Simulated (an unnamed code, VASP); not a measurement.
WS2: VASP beside the unnamed code

```
CELL_PARAMETERS angstrom
3.15959 0.00000 0.00000
-1.57980 2.73629 0.00000
0.00000 0.00000 23.80376
ATOMIC_POSITIONS crystal
W 0.00000 0.00000 0.25525
W 0.00000 0.00000 0.51117
S 0.33333 0.66667 0.32146
S 0.33333 0.66667 0.18905
S 0.33333 0.66667 0.57738
S 0.33333 0.66667 0.44497
```

Alike in both runs: task single point; functional PBE; dispersion D3(BJ); k mesh 9 × 9 × 1; occupations gaussian, width 0.05 eV; no spin polarisation.

```csv
,VASP,unnamed code
version,VASP 6.6.1,unnamed code
potentials or method,"VASP PAW PBE potentials, release 64 (W_sv, S), cutoff 400 eV","scalar-relativistic, plane waves, PAW"
valence electrons in the cell,52,52
```

```csv
,VASP,unnamed code,unnamed code less VASP
gap on the k mesh at the Fermi level (eV),1.22,1.21,-0.013
least direct gap on the mesh (eV),1.87,1.87,-0.002
rms of the force components (eV/Å),0.221,0.221,+0.0003
```

Neither program's run includes spin-orbit coupling.

Cost of the runs:

- unnamed code: 19 s of wall time on 1 thread of an Arm Neoverse N1, started by `dft run input.yaml --threads 1 --pin off --max-ram 3072MiB --backend cpu --events-out ev --progress --plain --runs-dir out`.

Each run was timed once on a host shared with other jobs, which can slow it. A run may also have computed things that aren't shown. The unnamed code was a development build.
